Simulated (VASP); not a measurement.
# Cd4Se (P-4m2) in VASP: notebook

The runs below take Cd4Se through relaxation of shape and atoms at fixed volume, with PBE.

Program: VASP 6.6.1. These are calculated values, not measurements. Logs are shortened: lines on timing, memory, paths and dates and some standing lists are left out, and cuts for length are marked.

### 1 The cell of the first run

Symmetry: P-4m2, No. 115, tetragonal system. The conventional cell has a = 4.282 Å, b = 4.282 Å, c = 7.922 Å, α = 90.00°, β = 90.00°, γ = 90.00°. Cd (site symmetry 2mm) has 2 Se at 2.74 Å and 4 Cd at 3.11 Å within 3.6 Å. Within 4.0 Å of Cd (site symmetry -4m2) lie 8 Cd at 3.03 to 3.11 Å and 2 Se at 3.96 Å. Cd (site symmetry -4m2) has 8 Cd at 3.03 to 3.11 Å within 4.0 Å. Se (site symmetry -4m2) has 4 Cd at 2.74 Å within 3.6 Å.

### 2 Relaxation of shape and atoms at fixed volume, PBE (29.05 Å³/atom)

Input file INCAR:

```
SYSTEM = Cd4Se
PREC = Accurate ; ENCUT = 500
EDIFF = 1E-7 ; ISMEAR = 0
SIGMA = 0.1 ; LREAL = .FALSE.
LASPH = .TRUE. ; NELM = 120
ALGO = Normal ; ISIF = 4
LWAVE = .FALSE. ; LCHARG = .FALSE.
GGA = PE ; IBRION = 2
NSW = 50 ; EDIFFG = -0.01
GGA_COMPAT = .FALSE. ; NELMIN = 4
```

Input file KPOINTS:

```
Automatic mesh
0
G
  8 8 4
  0 0 0
```

Input file POSCAR:

```
Cd4Se
1.0
    4.2815126179      0.0000000000      0.0000000000
    0.0000000000      4.2815126179      0.0000000000
    0.0000000000      0.0000000000      7.9222879544
Cd Se
4 1
Direct
    0.5000000000      0.0000000000      0.7839837948
    0.0000000000      0.5000000000      0.2160162052
    0.0000000000      0.0000000000      0.5000000000
    0.5000000000      0.5000000000      0.5000000000
    0.0000000000      0.0000000000      0.0000000000
```

Potentials or basis: VASP PAW PBE potentials, release 64 (Cd, Se).

The run is started by

```console
cat potpaw_PBE.64/Cd/POTCAR potpaw_PBE.64/Se/POTCAR > POTCAR
mpirun -np 1 vasp_std > vasp.out
```

OUTCAR:

```text
SYSTEM = Cd4Se
   PREC = Accurate
   ENCUT = 500
   EDIFF = 1E-7
   ISMEAR = 0
   LREAL = .FALSE.
   LASPH = .TRUE.
   NELM = 120
   ISIF = 4
   GGA = PE
   IBRION = 2
   NSW = 50
   EDIFFG = -0.01
   NELMIN = 4

 ion  position               nearest neighbor table
   1  0.500  0.000  0.784-   5 2.74   5 2.74   3 3.11   4 3.11   3 3.11   4 3.11
   2  0.000  0.500  0.216-   5 2.74   5 2.74   3 3.11   3 3.11   4 3.11   4 3.11
   3  0.000  0.000  0.500-   4 3.03   4 3.03   4 3.03   4 3.03   2 3.11   1 3.11   1 3.11   2 3.11

   4  0.500  0.500  0.500-   3 3.03   3 3.03   3 3.03   3 3.03   2 3.11   2 3.11   1 3.11   1 3.11

   5  0.000  0.000  0.000-   1 2.74   2 2.74   2 2.74   1 2.74

  LATTYP: Found a simple tetragonal cell.
 ALAT       =     4.2815126179
 C/A-ratio  =     1.8503479171

  Lattice vectors:

 A1 = (   4.2815126179,   0.0000000000,   0.0000000000)
 A2 = (   0.0000000000,   4.2815126179,   0.0000000000)
 A3 = (   0.0000000000,   0.0000000000,   7.9222879544)

Analysis of symmetry for initial positions (statically):
=====================================================================
 Subroutine PRICEL returns:
 Original cell was already a primitive cell.

 Routine SETGRP: Setting up the symmetry group for a
 simple tetragonal supercell.

 Subroutine GETGRP returns: Found  8 space group operations
 (whereof  8 operations were pure point group operations)
 out of a pool of 16 trial point group operations.

The static configuration has the point symmetry D_2d.

Analysis of symmetry for dynamics (positions and initial velocities):
=====================================================================
 Subroutine PRICEL returns:
 Original cell was already a primitive cell.

 Routine SETGRP: Setting up the symmetry group for a
 simple tetragonal supercell.

 Subroutine GETGRP returns: Found  8 space group operations
 (whereof  8 operations were pure point group operations)
 out of a pool of 16 trial point group operations.

The dynamic configuration has the point symmetry D_2d.

 Subroutine INISYM returns: Found  8 space group operations
 (whereof  8 operations are pure point group operations),
 and found     1 'primitive' translations

----------------------------------------------------------------------------------------

                                     Primitive cell

  volume of cell :     145.2262

  direct lattice vectors                    reciprocal lattice vectors
     4.281512618  0.000000000  0.000000000     0.233562315  0.000000000  0.000000000
     0.000000000  4.281512618  0.000000000     0.000000000  0.233562315  0.000000000
     0.000000000  0.000000000  7.922287954     0.000000000  0.000000000  0.126226162

  length of vectors
     4.281512618  4.281512618  7.922287954     0.233562315  0.233562315  0.126226162

  position of ions in fractional coordinates (direct lattice)
     0.500000000  0.000000000  0.783983795
     0.000000000  0.500000000  0.216016205
     0.000000000  0.000000000  0.500000000
     0.500000000  0.500000000  0.500000000
     0.000000000  0.000000000  0.000000000

  ion indices of the primitive-cell ions
   primitive index   ion index
                 1           1
                 2           2
                 3           3
                 4           4
                 5           5

----------------------------------------------------------------------------------------

 KPOINTS: Automatic mesh

Automatic generation of k-mesh.
 Grid dimensions read from file:
 generate k-points for:    8    8    4

 Generating k-lattice:

  Cartesian coordinates                     Fractional coordinates (reciprocal lattice)
     0.029195289  0.000000000  0.000000000     0.125000000  0.000000000  0.000000000
     0.000000000  0.029195289  0.000000000     0.000000000  0.125000000  0.000000000
     0.000000000  0.000000000  0.031556540     0.000000000  0.000000000  0.250000000

  Length of vectors
     0.029195289  0.029195289  0.031556540

  Shift w.r.t. Gamma in fractional coordinates (k-lattice)
     0.000000000  0.000000000  0.000000000

 Subroutine IBZKPT returns following result:
 ===========================================

 Found     45 irreducible k-points:

 Following reciprocal coordinates:
            Coordinates               Weight
  0.000000  0.000000  0.000000      1.000000
  0.125000  0.000000  0.000000      4.000000
  0.250000  0.000000  0.000000      4.000000
  0.375000  0.000000  0.000000      4.000000
  0.500000  0.000000  0.000000      2.000000
  0.125000  0.125000  0.000000      4.000000
[... 16 lines left out ...]
  0.375000  0.125000  0.250000     16.000000
  0.500000  0.125000  0.250000      8.000000
 [... further k-points ...]
   k-points           NKPTS =     45   k-points in BZ     NKDIM =     45   number of bands    NBANDS=     32
   number of dos      NEDOS =    301   number of ions     NIONS =      5
   total plane-waves  NPLWV =  61440
   dimension x,y,z NGX =    32 NGY =   32 NGZ =   60
   dimension x,y,z NGXF=    64 NGYF=   64 NGZF=  120
   ions per type =               4   1
   NGX,Y,Z   is equivalent  to a cutoff of  12.43, 12.43, 12.59 a.u.
   NGXF,Y,Z  is equivalent  to a cutoff of  24.85, 24.85, 25.18 a.u.
 SYSTEM =  Cd4Se
   PREC   = accura    normal or accurate (medium, high low for compatibility)
   ISTART =      0    job   : 0-new  1-cont  2-samecut
   ICHARG =      2    charge: 1-file 2-atom 10-const
   ISPIN  =      1    spin polarized calculation?
   LNONCOLLINEAR =      F non collinear calculations
   LSORBIT =      F    spin-orbit coupling
   LASPH  =      T    aspherical Exc in radial PAW
   ENCUT  =  500.0 eV  36.75 Ry    6.06 a.u.   7.81  7.81 14.44*2*pi/ulx,y,z
   NELM   =    120;   NELMIN=  4; NELMDL= -5     # of ELM steps
   EDIFF  = 0.1E-06   stopping-criterion for ELM
   LREAL  =      F    real-space projection
   EDIFFG = -.1E-01   stopping-criterion for IOM
   NSW    =     50    number of steps for IOM
   IBRION =      2    ionic relax: 0-MD 1-quasi-New 2-CG
   NFREE  =      1    steps in history (QN), initial steepest desc. (CG)
   ISIF   =      4    stress and relaxation
   ISYM   =      2    0-nonsym 1-usesym 2-fastsym
   POTIM  = 0.5000    time-step for ionic-motion
   TEBEG  =    0.0;   TEEND  =   0.0 temperature during run
   PSTRESS=    0.0 pullay stress
   NELECT =      54.0000    total number of electrons
   NUPDOWN=      -1.0000    fix difference up-down
   EMIN   =  10.00;   EMAX   =-10.00  energy-range for DOS
   EFERMI =   0.00;   METHOD = LEGACY
   ISMEAR =     0;   SIGMA  =   0.10  broadening in eV -4-tet -1-fermi 0-gaus
   EFERMI_NEDOS =   21; number of points for ismear=-14 and -15
   IALGO  =     38    algorithm
   IMIX   =      4    mixing-type and parameters
     AMIX     =   0.40;   BMIX     =  1.00
     AMIX_MAG =   1.60;   BMIX_MAG =  1.00
  volume/ion in A,a.u.               =      29.05       196.01
  Fermi-wavevector in a.u.,A,eV,Ry     =   1.177220  2.224624 18.855600  1.385848
  Thomas-Fermi vector in A             =   2.313571
   LORBIT       =      0    0 simple, 1 ext, 2 COOP (PROOUT), +10 PAW based schemes
   GGA     = PE    functional components
   LHFCALC =     F    Hartree Fock is set to
   AEXX    =    0.0000 exact exchange contribution
   IVDW    =     0    specifies the selected vdW correction
   LEPSILON=     F    determine dielectric tensor
   LRPA    =     F    only Hartree local field effects (RPA)
 conjugate gradient relaxation of ions
 non-spin polarized calculation
 Gauss-broadening in eV      SIGMA  =   0.10
  energy-cutoff  :      500.00
  volume of cell :      145.23
 maximum number of plane-waves:      3724
 NGX is ok and might be reduce to    32

--------------------------------------- Ionic step        1  -------------------------------------------

 number of electron      53.9999994 magnetization

 Free energy of the ion-electron system (eV)
  ---------------------------------------------------
  ext. energy  EPLUGINS =         0.00000000
  ---------------------------------------------------
  free energy    TOTEN  =        -7.03413824 eV

  energy without entropy =       -7.02861296  energy(sigma->0) =       -7.03137560

------------------------ aborting loop because EDIFF is reached ----------------------------------------

  FORCE on cell =-STRESS in cart. coord.  units (eV):
  Direction    XX          YY          ZZ          XY          YZ          ZX
  --------------------------------------------------------------------------------------
  -------------------------------------------------------------------------------------
  Total       -0.6300837     -0.6300837     -0.7864364      0.0000000      0.0000000      0.0000000
  in kB       -6.9512633     -6.9512633     -8.6761910      0.0000000      0.0000000      0.0000000
  external PRESSURE =      -7.5262392 kB  Pullay stress =       0.0000000 kB
[... 63 lines left out ...]
  energy  without entropy=       -7.0287927906  energy(sigma->0) =       -7.03155469

--------------------------------------- Ionic step        3  -------------------------------------------

 number of electron      53.9999988 magnetization

 Free energy of the ion-electron system (eV)
  ---------------------------------------------------
  ext. energy  EPLUGINS =         0.00000000
  ---------------------------------------------------
  free energy    TOTEN  =        -7.03448647 eV

  energy without entropy =       -7.02896171  energy(sigma->0) =       -7.03172409

 E-fermi :   1.4665     XC(G=0):  -9.1238

 val. band max:        1.4310264261   @ k =   0.5000   0.5000   0.5000
 cond. band min:       1.4864832333   @ k =   0.3750   0.3750   0.5000
 fundamental gap:      0.0554568072
 Fermi energy:         1.4664684736

 k-point     1 :       0.0000    0.0000    0.0000
  band No.  band energies     occupation
      1     -11.7013      2.00000
      2      -8.1291      2.00000
      3      -8.0479      2.00000
      4      -7.8898      2.00000
      5      -7.8539      2.00000
      6      -7.8539      2.00000
[... 829 lines left out ...]
     31       4.2705      0.00000
     32       5.0364      0.00000

 [... further k-points ...]

------------------------ aborting loop because EDIFF is reached ----------------------------------------

  FORCE on cell =-STRESS in cart. coord.  units (eV):
  Direction    XX          YY          ZZ          XY          YZ          ZX
  --------------------------------------------------------------------------------------
  -------------------------------------------------------------------------------------
  Total       -0.6531148     -0.6531148     -0.6518852      0.0000000      0.0000000      0.0000000
  in kB       -7.2053486     -7.2053486     -7.1917842      0.0000000      0.0000000      0.0000000
  external PRESSURE =      -7.2008271 kB  Pullay stress =       0.0000000 kB
[... 20 lines left out ...]
  FREE ENERGIE OF THE ION-ELECTRON SYSTEM (eV)
  ---------------------------------------------------
  free  energy   TOTEN  =        -7.0344864695 eV

  energy  without entropy=       -7.0289617120  energy(sigma->0) =       -7.03172409

 reached required accuracy - stopping structural energy minimisation
```

Run time: 7.1 min. Hardware: 1 thread of Oxide Virtual Turin-like, shared host; peak memory 0.31 GiB.

Results:

- Free energy: -7.0345 eV
- Energy gained by relaxing: 0.1 meV/atom
- Ionic steps: 3
- Pressure after relaxing: -0.7 GPa
- Band gap on the k mesh: zero (bands 27 and 28 overlap by 3.30 eV)

Forces on the atoms (eV/Å):
```
Cd   0.000  0.000 -0.003
Cd   0.000  0.000  0.003
Cd   0.000  0.000  0.000
Cd   0.000  0.000  0.000
Se   0.000  0.000  0.000
```

Step by step:
```tsv
step	energy change (eV)	largest force (eV/Å)	pressure (GPa)	volume (Å³)
1	0.0000	0.0233	-0.75	145.23
2	-0.0002	0.0156	-0.74	145.23
3	-0.0003	0.0029	-0.72	145.23
```

Final structure:
```
Cd Se
1.0
     4.28902    0.00000    0.00000
     0.00000    4.28902    0.00000
     0.00000    0.00000    7.89459
Cd Se
4 1
Direct
  0.50000 0.00000 0.78448
  0.00000 0.50000 0.21552
  0.00000 0.00000 0.50000
  0.50000 0.50000 0.50000
  0.00000 0.00000 0.00000
```

### 3 Relaxation of shape and atoms at fixed volume, PBE (29.89 Å³/atom)

This run uses another cell than the first one, of 29.89 Å³/atom.

Input file INCAR:

```
SYSTEM = Cd4Se
  PREC = Accurate
  ENCUT = 500
  EDIFF = 1E-7
  ISMEAR = 0
  SIGMA = 0.1
  LREAL = .FALSE.
  LASPH = .TRUE.
  NELM = 120
  ALGO = Normal
  ISIF = 4
  LWAVE = .FALSE.
  LCHARG = .FALSE.
  GGA = PE
  IBRION = 2
  NSW = 50
  EDIFFG = -0.01
  GGA_COMPAT = .FALSE.
  NELMIN = 4
```

Input file KPOINTS:

```
regular mesh
0
G
  8 8 4
  0 0 0
```

Input file POSCAR:

```
Cd4Se
1.0
    4.3295618194      0.0000000000      0.0000000000
    0.0000000000      4.3295618194      0.0000000000
    0.0000000000      0.0000000000      7.9730746580
Cd Se
4 1
Direct
    0.5000000000      0.0000000000      0.7846580944
    0.0000000000      0.5000000000      0.2153419056
    0.0000000000      0.0000000000      0.5000000000
    0.5000000000      0.5000000000      0.5000000000
    0.0000000000      0.0000000000      0.0000000000
```

Potentials or basis: VASP PAW PBE potentials, release 64 (Cd, Se).

The run is started by

```console
cat potpaw_PBE.64/Cd/POTCAR potpaw_PBE.64/Se/POTCAR > POTCAR
mpirun -np 1 vasp_std > vasp.out
```

Run time: 6.8 min. Hardware: 1 thread of Oxide Virtual Turin-like, shared host; peak memory 0.31 GiB.

It converged, with:

```yaml
Free_energy: -7.0050 eV
Energy_gained_by_relaxing: 0.1 meV/atom
Ionic_steps: 3
Pressure_after_relaxing: -1.5 GPa
Largest_force_after_relaxing: 0.005 eV/Å
Band_gap_on_the_k_mesh: zero (bands 27 and 28 overlap by 3.29 eV)
```

Forces in eV/Å, atoms in the order of the input:
```
Cd   0.000  0.000 -0.005
Cd   0.000  0.000  0.005
Cd   0.000  0.000  0.000
Cd   0.000  0.000  0.000
Se   0.000  0.000  0.000
```

The path:
| step | energy change (eV) | largest force (eV/Å) | pressure (GPa) | volume (Å³) |
| --- | --- | --- | --- | --- |
| 1 | 0.0000 | 0.0174 | -1.53 | 149.46 |
| 2 | -0.0002 | 0.0110 | -1.52 | 149.46 |
| 3 | -0.0004 | 0.0054 | -1.50 | 149.46 |

Final structure:
```yaml
crystal:
  lattice:
    - [4.33903, 0.00000, 0.00000]
    - [0.00000, 4.33903, 0.00000]
    - [0.00000, 0.00000, 7.93830]
  atoms:
    - { symbol: Cd, position: [0.50000, 0.00000, 0.78505] }
    - { symbol: Cd, position: [0.00000, 0.50000, 0.21495] }
    - { symbol: Cd, position: [0.00000, 0.00000, 0.50000] }
    - { symbol: Cd, position: [0.50000, 0.50000, 0.50000] }
    - { symbol: Se, position: [0.00000, 0.00000, 0.00000] }
```

Levels at points of the mesh, in eV from the Fermi level:
| k point | band 25 | band 26 | band 27 | band 28 | band 29 | band 30 |
| --- | --- | --- | --- | --- | --- | --- |
| (0.00, 0.00, 0.00) | -1.99 | -0.57 | -0.14 | 1.77 | 1.77 | 2.48 |
| (0.50, 0.00, 0.00) | -3.43 | -1.69 | -1.09 | 1.23 | 2.37 | 3.65 |
| (0.50, 0.50, 0.00) | -2.23 | -1.94 | -1.91 | -1.91 | 0.75 | 1.74 |
| (0.00, 0.00, 0.50) | -1.91 | -1.91 | 1.39 | 1.39 | 1.83 | 2.03 |
| (0.50, 0.00, 0.50) | -2.24 | -1.68 | -0.70 | 0.19 | 1.92 | 3.35 |
| (0.50, 0.50, 0.50) | -2.11 | -2.10 | -2.10 | -0.77 | 0.02 | 1.37 |

The gap in the log of VASP goes by the Fermi energy; the results here count the filled bands.